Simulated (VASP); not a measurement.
# LiNbO3 (P1) in VASP: a series of runs, part 2 of 2

VASP 6.6.1. The steps go on from the part before.

## Step 4: Single point, PBE (atom 1 (Li) moved -0.400 Å towards its neighbour atom 8 (O) at 2.084 Å)

INCAR

```
SYSTEM = LiNbO3
PREC = Accurate
ENCUT = 520
EDIFF = 1E-7
ISMEAR = 0
SIGMA = 0.05
LREAL = .FALSE.
LASPH = .TRUE.
NELM = 60
ALGO = Normal
ISIF = 2
LWAVE = .FALSE.
LCHARG = .FALSE.
GGA = PE
NBANDS = 45
```

KPOINTS

```
regular mesh
0
G
  6 6 6
  0 0 0
```

POSCAR

```
LiNbO3
1.0
    2.5948427099      1.4981331371      4.6721811297
   -2.5948427099      1.4981331371      4.6721811297
    0.0000000000     -2.9962662741      4.6721811297
Li Nb O
2 2 6
Direct
    0.2932550984      0.3629581435      0.2184797001
    0.7816289705      0.7816289705      0.7816289705
    0.0004207091      0.0004207091      0.0004207091
    0.5004207091      0.5004207091      0.5004207091
    0.1105883052      0.3579662670      0.7210657481
    0.7210657481      0.1105883052      0.3579662670
    0.3579662670      0.7210657481      0.1105883052
    0.2210657481      0.8579662670      0.6105883052
    0.8579662670      0.6105883052      0.2210657481
    0.6105883052      0.2210657481      0.8579662670
```

On the command line:

```sh
$ cat potpaw_PBE.64/Li_sv/POTCAR potpaw_PBE.64/Nb_sv/POTCAR potpaw_PBE.64/O/POTCAR > POTCAR
$ mpirun -np 1 vasp_std > vasp.out
```

Wall time 10 min (1 thread of Intel Xeon Platinum 8488C (Sapphire Rapids), shared host); peak memory 0.54 GiB.

It converged, with:

- Free energy: -79.8552 eV
- Largest force: 1.044 eV/Å
- Band gap on the k mesh: 3.49 eV, indirect (least direct gap 3.53 eV)

Forces in eV/Å, atoms in the order of the input:
```
Li   0.609 -0.734 -0.423
Li   0.012  0.050  0.040
Nb  -0.747  0.492 -0.137
Nb  -0.269 -0.105  0.250
O   -0.018 -0.048  0.068
O    0.000  0.116  0.002
O    0.103  0.130  0.090
O    0.323 -0.222 -0.102
O   -0.017  0.226  0.143
O    0.002  0.095  0.068
```

Levels at points of the mesh, in eV from the valence-band top:
```tsv
k point	band 32	band 33	band 34	band 35	band 36	band 37
(0.00, 0.00, 0.00)	-0.50	-0.06	-0.01	3.52	3.54	3.99
(0.50, 0.00, 0.00)	-0.33	-0.27	-0.14	3.77	3.82	4.54
(0.00, 0.50, 0.00)	-0.35	-0.16	-0.11	3.74	3.78	4.59
(0.00, 0.00, 0.50)	-0.36	-0.19	-0.16	3.74	3.82	4.58
(0.50, 0.50, 0.00)	-0.68	-0.53	-0.22	3.59	4.03	4.48
(0.50, 0.00, 0.50)	-0.70	-0.44	-0.11	3.65	4.04	4.44
(0.00, 0.50, 0.50)	-0.64	-0.52	-0.24	3.58	4.05	4.50
(0.50, 0.50, 0.50)	-0.33	-0.28	-0.26	4.49	4.53	4.68
```

Caveat: the cell differs from its parent crystal (atom 1 (Li) moved -0.400 Å towards its neighbour atom 8 (O) at 2.084 Å); the cutoff is under 1.25 times the usual one of these potentials, so pressure, stress and relaxed cells hold a basis-set (Pulay) error; forces of over 1 eV/Å act on the atoms, so gaps and moduli don't describe the material at rest. A k mesh can miss the band edges.

## Step 5: Single point, PBE (atom 1 (Li) moved +0.500 Å towards its neighbour atom 8 (O) at 2.084 Å)

INCAR

```
PREC = Accurate
ENCUT = 520
EDIFF = 1E-7
ISMEAR = 0
SIGMA = 0.05
LREAL = F
LASPH = T
NELM = 100
ALGO = Normal
ISIF = 2
LWAVE = F
LCHARG = F
GGA = PE
NBANDS = 45
```

KPOINTS

```
regular mesh
0
Gamma
  6 6 6
```

POSCAR, as its differences from that of step 4:

```diff
@@ -8,3 +8,3 @@
 Direct
-    0.2932550984      0.3629581435      0.2184797001
+    0.2670963106      0.1799675043      0.3605655585
     0.7816289705      0.7816289705      0.7816289705
```

Potentials or basis: VASP PAW PBE potentials, release 64 (Li_sv, Nb_sv, O).

On the command line:

```sh
$ cat potpaw_PBE.64/Li_sv/POTCAR potpaw_PBE.64/Nb_sv/POTCAR potpaw_PBE.64/O/POTCAR > POTCAR
$ mpirun -np 1 vasp_std > vasp.out
```

OUTCAR:

```text
PREC = Accurate
   ENCUT = 520
   EDIFF = 1E-7
   ISMEAR = 0
   LREAL = F
   LASPH = T
   NELM = 100
   ISIF = 2
   GGA = PE

 ion  position               nearest neighbor table
   1  0.267  0.180  0.361-   8 1.58   5 2.24   3 2.75
   2  0.782  0.782  0.782-   6 2.08   5 2.08   7 2.08   9 2.27  10 2.27   8 2.27
   3  0.000  0.000  0.000-   6 1.88   7 1.88   5 1.88   8 2.16  10 2.16   9 2.16   1 2.75
   4  0.500  0.500  0.500-  10 1.88   8 1.88   9 1.88   7 2.16   6 2.16   5 2.16
   5  0.111  0.358  0.721-   3 1.88   2 2.08   4 2.16   1 2.24
   6  0.721  0.111  0.358-   3 1.88   2 2.08   4 2.16
   7  0.358  0.721  0.111-   3 1.88   2 2.08   4 2.16
   8  0.221  0.858  0.611-   1 1.58   4 1.88   3 2.16   2 2.27
   9  0.858  0.611  0.221-   4 1.88   3 2.16   2 2.27
  10  0.611  0.221  0.858-   4 1.88   3 2.16   2 2.27

  LATTYP: Found a trigonal (rhomboedric) cell.
 ALAT       =     5.5503953097
 COS(alpha) =     0.5628764146

  Lattice vectors:

 A1 = (   2.5948427099,   1.4981331371,   4.6721811297)
 A2 = (  -2.5948427099,   1.4981331371,   4.6721811297)
 A3 = (   0.0000000000,  -2.9962662741,   4.6721811297)

Analysis of symmetry for initial positions (statically):
=====================================================================
 Subroutine PRICEL returns:
 Original cell was already a primitive cell.

 Routine SETGRP: Setting up the symmetry group for a
 trigonal (rhombohedral) supercell.

 Subroutine GETGRP returns: Found  1 space group operations
 (whereof  1 operations were pure point group operations)
 out of a pool of 12 trial point group operations.

The static configuration has the point symmetry C_1 .

Analysis of symmetry for dynamics (positions and initial velocities):
=====================================================================
 Subroutine PRICEL returns:
 Original cell was already a primitive cell.

[... 149 lines left out ...]
   LHFCALC =     F    Hartree Fock is set to
   AEXX    =    0.0000 exact exchange contribution
   IVDW    =     0    specifies the selected vdW correction
   LEPSILON=     F    determine dielectric tensor
   LRPA    =     F    only Hartree local field effects (RPA)
 non-spin polarized calculation
 Gauss-broadening in eV      SIGMA  =   0.05
  energy-cutoff  :      520.00
  volume of cell :      108.98
 maximum number of plane-waves:      2964
 NGX is ok and might be reduce to    42
   NGX = 21   NGY = 21   NGZ = 21

 number of electron      67.9999999 magnetization

 Free energy of the ion-electron system (eV)
  ---------------------------------------------------
  ext. energy  EPLUGINS =         0.00000000
  ---------------------------------------------------
  free energy    TOTEN  =       -79.38977622 eV

  energy without entropy =      -79.38977622  energy(sigma->0) =      -79.38977622

 E-fermi :   3.6748     XC(G=0): -10.6491

 val. band max:        3.3563378310   @ k =   0.1667   0.1667   0.1667
 cond. band min:       6.8345686158   @ k =   0.5000  -0.0000  -0.3333
 fundamental gap:      3.4782307848
 Fermi energy:         3.6747898293

 k-point     1 :       0.0000    0.0000    0.0000
  band No.  band energies     occupation
      1     -50.9463      2.00000
      2     -50.8828      2.00000
      3     -39.3624      2.00000
      4     -39.2584      2.00000
      5     -27.2266      2.00000
      6     -27.1903      2.00000
[... 1141 lines left out ...]
     44      12.5571      0.00000
     45      12.9352      0.00000

 [... further k-points ...]

------------------------ aborting loop because EDIFF is reached ----------------------------------------

  FORCE on cell =-STRESS in cart. coord.  units (eV):
  Direction    XX          YY          ZZ          XY          YZ          ZX
  --------------------------------------------------------------------------------------
  -------------------------------------------------------------------------------------
  Total        0.7569872      3.6325805      0.1147208     -1.4103398      1.2521146     -1.5357765
  in kB       11.1292711     53.4064199      1.6866315    -20.7349007     18.4086643    -22.5790790
  external PRESSURE =      22.0741075 kB  Pullay stress =       0.0000000 kB

 VOLUME and BASIS-vectors are now :
 -----------------------------------------------------------------------------
  energy-cutoff  :      520.00
  volume of cell :      108.98
      direct lattice vectors                 reciprocal lattice vectors
     2.594842710  1.498133137  4.672181130     0.192689907  0.111249570  0.071344266
    -2.594842710  1.498133137  4.672181130    -0.192689907  0.111249570  0.071344266
     0.000000000 -2.996266274  4.672181130     0.000000000 -0.222499139  0.071344266

 POSITION                                       TOTAL-FORCE (eV/Angst)
 -----------------------------------------------------------------------------------
      0.22609     -0.41059      3.77339        -1.695939      3.322796      1.238952
      0.00000      0.00000     10.95574        -0.018410     -0.065022     -0.036634
      0.00000      0.00000      0.00590         0.233568     -0.811809      0.304195
      0.00000      0.00000      7.01417         0.797056      0.022971     -0.518016
     -0.64191     -1.45855      5.55812         0.089235     -0.017797     -0.138022
      1.58409      0.17337      5.55812         0.042805     -0.095478      0.062678
     -0.94219      1.28518      5.55812        -0.293088      0.136083      0.235384
     -1.65266     -0.21295      7.89421         0.952419     -2.324102     -0.858586
      0.64191      1.53772      7.89421        -0.149115     -0.280572     -0.161459
      1.01075     -1.32477      7.89421         0.041469      0.112931     -0.128492
 -----------------------------------------------------------------------------------
    total drift:                                0.000130     -0.000500     -0.000235

  FREE ENERGIE OF THE ION-ELECTRON SYSTEM (eV)
  ---------------------------------------------------
  free  energy   TOTEN  =       -79.3897762195 eV

  energy  without entropy=      -79.3897762195  energy(sigma->0) =      -79.38977622
```

stdout:

```text
POSCAR found type information on POSCAR LiNbO
 POSCAR found :  3 types and      10 ions
 scaLAPACK will be used
 LDA part: xc-table for (Slater+PW92), standard interpolation
 POSCAR, INCAR and KPOINTS ok, starting setup
 FFT: planning ... GRIDC
 FFT: planning ... GRID_SOFT
 FFT: planning ... GRID
 WAVECAR not read
 entering main loop
```

Run time: 14 min. Hardware: 1 thread of Intel Xeon Platinum 8259CL at 2.50GHz (Skylake/Cascade Lake), shared host; peak memory 0.55 GiB.

What came out:

| Quantity | Value |
| --- | --- |
| Free energy | -79.3898 eV |
| Largest force | 3.931 eV/Å |
| Band gap on the k mesh | 3.48 eV, indirect (least direct gap 3.51 eV) |

Forces in eV/Å, atoms in the order of the input:
```
Li  -1.696  3.323  1.239
Li  -0.018 -0.065 -0.037
Nb   0.234 -0.812  0.304
Nb   0.797  0.023 -0.518
O    0.089 -0.018 -0.138
O    0.043 -0.095  0.063
O   -0.293  0.136  0.235
O    0.952 -2.324 -0.859
O   -0.149 -0.281 -0.161
O    0.041  0.113 -0.128
```

Levels at points of the mesh, in eV from the valence-band top:
```
           k point  band 32  band 33  band 34  band 35  band 36  band 37
(0.00, 0.00, 0.00)    -0.48    -0.07    -0.02     3.50     3.53     3.98
(0.50, 0.00, 0.00)    -0.25    -0.20    -0.12     3.74     3.78     4.57
(0.00, 0.50, 0.00)    -0.32    -0.23    -0.16     3.77     3.84     4.54
(0.00, 0.00, 0.50)    -0.35    -0.21    -0.10     3.72     3.84     4.56
(0.50, 0.50, 0.00)    -0.69    -0.48    -0.20     3.61     4.04     4.44
(0.50, 0.00, 0.50)    -0.61    -0.57    -0.30     3.57     4.04     4.49
(0.00, 0.50, 0.50)    -0.71    -0.46    -0.15     3.64     4.02     4.45
(0.50, 0.50, 0.50)    -0.36    -0.32    -0.19     4.48     4.50     4.63
```

Caveat: the cell differs from its parent crystal (atom 1 (Li) moved +0.500 Å towards its neighbour atom 8 (O) at 2.084 Å); the cutoff is under 1.25 times the usual one of these potentials, so pressure, stress and relaxed cells hold a basis-set (Pulay) error; forces of over 1 eV/Å act on the atoms, so gaps and moduli don't describe the material at rest.
